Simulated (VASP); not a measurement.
# CsI (Fm-3m) in VASP: notebook, part 2 of 2

VASP 6.6.1. Earlier steps stand in the parts before.

### Step 4. Electric field gradients, PBE (61.04 Å³/atom)

This run uses another cell than the first one, of 61.04 Å³/atom.

INCAR reads:

```
ALGO = Normal
EDIFF = 1E-8
ENCUT = 400
GGA = PE
GGA_COMPAT = F
ISIF = 2
ISMEAR = -1
LASPH = T
LCHARG = F
LEFG = T
LREAL = F
LWAVE = F
NBANDS = 15
NELM = 120
PREC = Accurate
SIGMA = 0.03
```

KPOINTS reads:

```
k-points
0
Gamma
  6 6 6
```

POSCAR reads:

```
CsI
1.0
    0.0000000000      3.9373561144      3.9373561144
    3.9373561144      0.0000000000      3.9373561144
    3.9373561144      3.9373561144      0.0000000000
Cs I
1 1
Direct
    0.0000000000      0.0000000000      0.0000000000
    0.5000000000      0.5000000000      0.5000000000
```

Potentials or basis: VASP PAW PBE potentials, release 64 (Cs_sv, I).

Launch:

```console
$ cat potpaw_PBE.64/Cs_sv/POTCAR potpaw_PBE.64/I/POTCAR > POTCAR
$ mpirun -np 1 vasp_std > vasp.out
```

OUTCAR:

```text
EDIFF = 1E-8
   ENCUT = 400
   GGA = PE
   ISIF = 2
   ISMEAR = -1
   LASPH = T
   LREAL = F
   NELM = 120
   PREC = Accurate

 ion  position               nearest neighbor table
   1  0.000  0.000  0.000-
   2  0.500  0.500  0.500-

  LATTYP: Found a face centered cubic cell.
 ALAT       =     7.8747122288

  Lattice vectors:

 A1 = (   0.0000000000,   3.9373561144,   3.9373561144)
 A2 = (   3.9373561144,   0.0000000000,   3.9373561144)
 A3 = (   3.9373561144,   3.9373561144,   0.0000000000)

Analysis of symmetry for initial positions (statically):
[... 487 lines left out ...]

  energy  without entropy=       -5.5075376463  energy(sigma->0) =       -5.50753765

 Electric field gradients (V/A^2)
---------------------------------------------------------------------
 ion       V_xx      V_yy      V_zz      V_xy      V_xz      V_yz
---------------------------------------------------------------------
   1      -0.000    -0.000    -0.000    -0.001    -0.001    -0.001
   2      -0.000     0.000    -0.000     0.000     0.000     0.000
---------------------------------------------------------------------

 Electric field gradients after diagonalization (V/A^2)
 (convention: |V_zz| > |V_xx| > |V_yy|)
----------------------------------------------------------------------
 ion       V_xx      V_yy      V_zz     asymmetry (V_yy - V_xx)/ V_zz
----------------------------------------------------------------------
   1       0.001     0.001    -0.002       0.000
   2      -0.000    -0.000     0.001       0.000
----------------------------------------------------------------------

           NMR quadrupolar parameters

 Cq : quadrupolar parameter    Cq=e*Q*V_zz/h
 eta: asymmetry parameters     (V_yy - V_xx)/ V_zz
 Q  : nuclear electric quadrupole moment in mb (millibarn)
----------------------------------------------------------------------
 ion       Cq(MHz)       eta       Q (mb)
----------------------------------------------------------------------
   1      -0.000       0.000       1.000
   2       0.000       0.000       1.000
----------------------------------------------------------------------
```

OSZICAR:

```text
N       E                     dE             d eps       ncg     rms          rms(c)
DAV:   1     0.811381085197E+02    0.81138E+02   -0.49969E+03   480   0.697E+02
DAV:   2     0.188166289577E+01   -0.79256E+02   -0.71926E+02   705   0.125E+02
DAV:   3    -0.554115951042E+01   -0.74228E+01   -0.73940E+01   599   0.437E+01
DAV:   4    -0.565525138659E+01   -0.11409E+00   -0.11407E+00   647   0.662E+00
DAV:   5    -0.565613671255E+01   -0.88533E-03   -0.88531E-03   623   0.533E-01    0.160E+00
DAV:   6    -0.550785060874E+01    0.14829E+00   -0.16142E-01   585   0.159E+00    0.117E+00
DAV:   7    -0.549318044052E+01    0.14670E-01   -0.13226E-01   606   0.145E+00    0.690E-01
DAV:   8    -0.550638029804E+01   -0.13200E-01   -0.14724E-02   480   0.619E-01    0.850E-02
DAV:   9    -0.550723458039E+01   -0.85428E-03   -0.14307E-03   606   0.177E-01    0.691E-02
DAV:  10    -0.550752925587E+01   -0.29468E-03   -0.34159E-04   480   0.985E-02    0.450E-02
DAV:  11    -0.550752882677E+01    0.42910E-06   -0.46367E-05   599   0.298E-02    0.475E-03
DAV:  12    -0.550753739880E+01   -0.85720E-05   -0.12146E-05   480   0.201E-02    0.656E-03
DAV:  13    -0.550753748907E+01   -0.90272E-07   -0.38075E-07   627   0.317E-03    0.189E-03
DAV:  14    -0.550753759630E+01   -0.10722E-06   -0.15622E-07   487   0.218E-03    0.673E-04
DAV:  15    -0.550753765338E+01   -0.57081E-07   -0.27946E-08   564   0.802E-04    0.932E-05
DAV:  16    -0.550753764630E+01    0.70743E-08   -0.19485E-09   422   0.220E-04
   1 F= -.55075376E+01 E0= -.55075376E+01  d E =-.342838E-11
```

It took 21 s on 1 thread of AMD EPYC 7R43 (Zen 3), shared host; peak memory 0.18 GiB.

Results:

- Free energy: -5.5075 eV
- Pressure: 0.0 GPa
- Band gap on the k mesh: 3.85 eV
- Largest electric field gradient by atom: under 0.05 V/Å² on every atom

Caveat: spin-orbit coupling is left out, which moves the levels of the heavy elements.

### Step 5. Electric field gradients, PBE (62.53 Å³/atom)

This run uses another cell than the first one, of 62.53 Å³/atom.

INCAR reads:

```
SYSTEM = CsI
  ALGO = Normal
  EDIFF = 1E-8
  ENCUT = 400
  GGA = PE
  GGA_COMPAT = .False.
  ISIF = 2
  ISMEAR = -1
  LASPH = .True.
  LCHARG = .False.
  LEFG = .True.
  LREAL = .False.
  LWAVE = .False.
  NBANDS = 15
  NELM = 120
  PREC = Accurate
  SIGMA = 0.03
```

KPOINTS reads:

```
k-points
0
Gamma
  6 6 6
  0 0 0
```

POSCAR reads:

```
CsI
1.0
    0.0000000000      3.9691103576      3.9691103576
    3.9691103576      0.0000000000      3.9691103576
    3.9691103576      3.9691103576      0.0000000000
Cs I
1 1
Direct
    0.0000000000      0.0000000000      0.0000000000
    0.5000000000      0.5000000000      0.5000000000
```

Potentials or basis: VASP PAW PBE potentials, release 64 (Cs_sv, I).

Launch:

```console
$ cat potpaw_PBE.64/Cs_sv/POTCAR potpaw_PBE.64/I/POTCAR > POTCAR
$ mpirun -np 1 vasp_std > vasp.out
```

OUTCAR:

```text
SYSTEM = CsI
   EDIFF = 1E-8
   ENCUT = 400
   GGA = PE
   ISIF = 2
   ISMEAR = -1
   LASPH = .True.
   LREAL = .False.
   NELM = 120
   PREC = Accurate

 ion  position               nearest neighbor table
   1  0.000  0.000  0.000-
   2  0.500  0.500  0.500-

  LATTYP: Found a face centered cubic cell.
 ALAT       =     7.9382207152

  Lattice vectors:

 A1 = (   0.0000000000,   3.9691103576,   3.9691103576)
 A2 = (   3.9691103576,   0.0000000000,   3.9691103576)
 A3 = (   3.9691103576,   3.9691103576,   0.0000000000)

Analysis of symmetry for initial positions (statically):
=====================================================================
 Subroutine PRICEL returns:
 Original cell was already a primitive cell.

 Routine SETGRP: Setting up the symmetry group for a
 face centered cubic supercell.

[... 464 lines left out ...]
  energy-cutoff  :      400.00
  volume of cell :      125.06
      direct lattice vectors                 reciprocal lattice vectors
     0.000000000  3.969110358  3.969110358    -0.125972814  0.125972814  0.125972814
     3.969110358  0.000000000  3.969110358     0.125972814 -0.125972814  0.125972814
     3.969110358  3.969110358  0.000000000     0.125972814  0.125972814 -0.125972814

 POSITION                                       TOTAL-FORCE (eV/Angst)
 -----------------------------------------------------------------------------------
      0.00000      0.00000      0.00000        -0.000000     -0.000000     -0.000000
      3.96911      3.96911      3.96911         0.000000      0.000000      0.000000
 -----------------------------------------------------------------------------------
    total drift:                                0.000000     -0.000000     -0.000000

  FREE ENERGIE OF THE ION-ELECTRON SYSTEM (eV)
  ---------------------------------------------------
  free  energy   TOTEN  =        -5.5051176154 eV

  energy  without entropy=       -5.5051176154  energy(sigma->0) =       -5.50511762

 Electric field gradients (V/A^2)
---------------------------------------------------------------------
 ion       V_xx      V_yy      V_zz      V_xy      V_xz      V_yz
---------------------------------------------------------------------
   1      -0.000    -0.000    -0.000     0.000     0.000     0.000
   2      -0.000    -0.000     0.000    -0.000    -0.000    -0.000
---------------------------------------------------------------------

 Electric field gradients after diagonalization (V/A^2)
 (convention: |V_zz| > |V_xx| > |V_yy|)
----------------------------------------------------------------------
 ion       V_xx      V_yy      V_zz     asymmetry (V_yy - V_xx)/ V_zz
----------------------------------------------------------------------
   1      -0.000    -0.000     0.000       0.000
   2       0.000     0.000    -0.000       0.000
----------------------------------------------------------------------

           NMR quadrupolar parameters

 Cq : quadrupolar parameter    Cq=e*Q*V_zz/h
 eta: asymmetry parameters     (V_yy - V_xx)/ V_zz
 Q  : nuclear electric quadrupole moment in mb (millibarn)
----------------------------------------------------------------------
 ion       Cq(MHz)       eta       Q (mb)
----------------------------------------------------------------------
   1       0.000       0.000       1.000
   2      -0.000       0.000       1.000
----------------------------------------------------------------------
```

OSZICAR:

```text
N       E                     dE             d eps       ncg     rms          rms(c)
DAV:   1     0.848769397631E+02    0.84877E+02   -0.49698E+03   480   0.690E+02
DAV:   2     0.207806435721E+01   -0.82799E+02   -0.75393E+02   729   0.130E+02
DAV:   3    -0.554618426659E+01   -0.76242E+01   -0.75996E+01   620   0.439E+01
DAV:   4    -0.566017334545E+01   -0.11399E+00   -0.11397E+00   611   0.666E+00
DAV:   5    -0.566118180749E+01   -0.10085E-02   -0.10084E-02   635   0.627E-01    0.160E+00
DAV:   6    -0.550665792082E+01    0.15452E+00   -0.16770E-01   578   0.160E+00    0.117E+00
DAV:   7    -0.549034361150E+01    0.16314E-01   -0.13636E-01   620   0.146E+00    0.693E-01
DAV:   8    -0.550393494543E+01   -0.13591E-01   -0.15092E-02   480   0.625E-01    0.879E-02
DAV:   9    -0.550481706186E+01   -0.88212E-03   -0.15716E-03   613   0.181E-01    0.697E-02
DAV:  10    -0.550510971659E+01   -0.29265E-03   -0.34399E-04   480   0.101E-01    0.465E-02
DAV:  11    -0.550510800450E+01    0.17121E-05   -0.44912E-05   599   0.289E-02    0.477E-03
DAV:  12    -0.550511737169E+01   -0.93672E-05   -0.12804E-05   480   0.206E-02    0.590E-03
DAV:  13    -0.550511746450E+01   -0.92804E-07   -0.32329E-07   620   0.305E-03    0.159E-03
DAV:  14    -0.550511757544E+01   -0.11094E-06   -0.16501E-07   487   0.222E-03    0.624E-04
DAV:  15    -0.550511762818E+01   -0.52737E-07   -0.24155E-08   592   0.754E-04    0.140E-04
DAV:  16    -0.550511761705E+01    0.11132E-07   -0.16363E-09   387   0.204E-04    0.757E-05
DAV:  17    -0.550511761540E+01    0.16458E-08   -0.17424E-10   303   0.815E-05
   1 F= -.55051176E+01 E0= -.55051176E+01  d E =-.193834E-10
```

It took 28 s on 1 thread of AMD EPYC 7R43 (Zen 3), shared host; peak memory 0.2 GiB.

What came out:

```yaml
Free_energy: -5.5051 eV
Pressure: -0.2 GPa
Band_gap_on_the_k_mesh: 3.80 eV
Largest_electric_field_gradient_by_atom: under 0.05 V/Å² on every atom
```

Levels at points of the mesh, in eV from the valence-band top:
| k point | band 5 | band 6 | band 7 | band 8 | band 9 | band 10 | band 11 | band 12 |
| --- | --- | --- | --- | --- | --- | --- | --- | --- |
| (0.00, 0.00, 0.00) | -6.85 | 0.00 | 0.00 | 0.00 | 3.80 | 5.66 | 5.66 | 5.66 |
| (0.50, 0.00, 0.00) | -6.82 | -0.70 | -0.29 | -0.29 | 5.77 | 6.21 | 7.23 | 7.23 |
| (0.50, 0.50, 0.00) | -6.90 | -0.29 | -0.10 | -0.10 | 4.53 | 5.72 | 6.90 | 7.19 |

Caveat: spin-orbit coupling is left out, which moves the levels of the heavy elements. A k mesh can miss the band edges.

### Step 6. The runs side by side

| cell | gap on the mesh (eV) | pressure (GPa) |
| --- | --- | --- |
| a = 5.476 Å, angles 60.0°, 2 atoms | 3.95 | 0.4 |
| a = 5.523 Å, angles 60.0°, 2 atoms | 3.90 | 0.2 |
| a = 5.568 Å, angles 60.0°, 2 atoms | 3.85 | 0.0 |
| a = 5.613 Å, angles 60.0°, 2 atoms | 3.80 | -0.2 |

Alike in all rows: task electric field gradients; level PBE; potentials or basis VASP PAW PBE potentials, release 64 (Cs_sv, I); no spin polarisation; k mesh 6 × 6 × 6; cutoff (eV) 400; smearing fermi-dirac 0.03 eV.

Caveats: spin-orbit coupling is left out, which moves the levels of the heavy elements.

Total energies depend on the potentials used, so only differences within one code and one set of settings carry meaning.
